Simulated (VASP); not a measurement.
Here is a VASP 6.6.1 calculation.

File INCAR:

```
SYSTEM = Co
PREC = Accurate ; ENCUT = 520
EDIFF = 1E-6 ; ISMEAR = -1
SIGMA = 0.1 ; LREAL = .FALSE.
LASPH = .TRUE. ; NELM = 80
ALGO = Normal ; ISIF = 2
LWAVE = .FALSE. ; LCHARG = .FALSE.
GGA = PE ; NBANDS = 16
```

The input KPOINTS:

```
regular mesh
0
G
  9 9 5
  0 0 0
```

The input POSCAR:

```
Co
1.0
    2.4583936733      0.0000000000      0.0000000000
   -1.2291968366      2.1290313736      0.0000000000
    0.0000000000      0.0000000000      3.9606917934
Co
2
Direct
    0.3333333333      0.6666666667      0.2500000000
    0.6666666667      0.3333333333      0.7500000000
```

Potentials or basis: VASP PAW PBE potentials, release 64 (Co).

Command:

```console
$ cat potpaw_PBE.64/Co/POTCAR > POTCAR
$ mpirun -np 1 vasp_std > vasp.out
```

(1) Predict the pressure.

(2) Estimate the band gap on the k mesh.

Results:

(1) -0.6 GPa.

(2) zero (band 9 reaches 11.21 eV, above the bottom of band 10 at 9.74 eV).

Caveat: the run has no spin polarisation.

The PBE single point behind this (2 atoms in its input) needed 15 s (wall time) on one MPI rank of Intel Xeon 8259CL. The host was shared with other jobs.
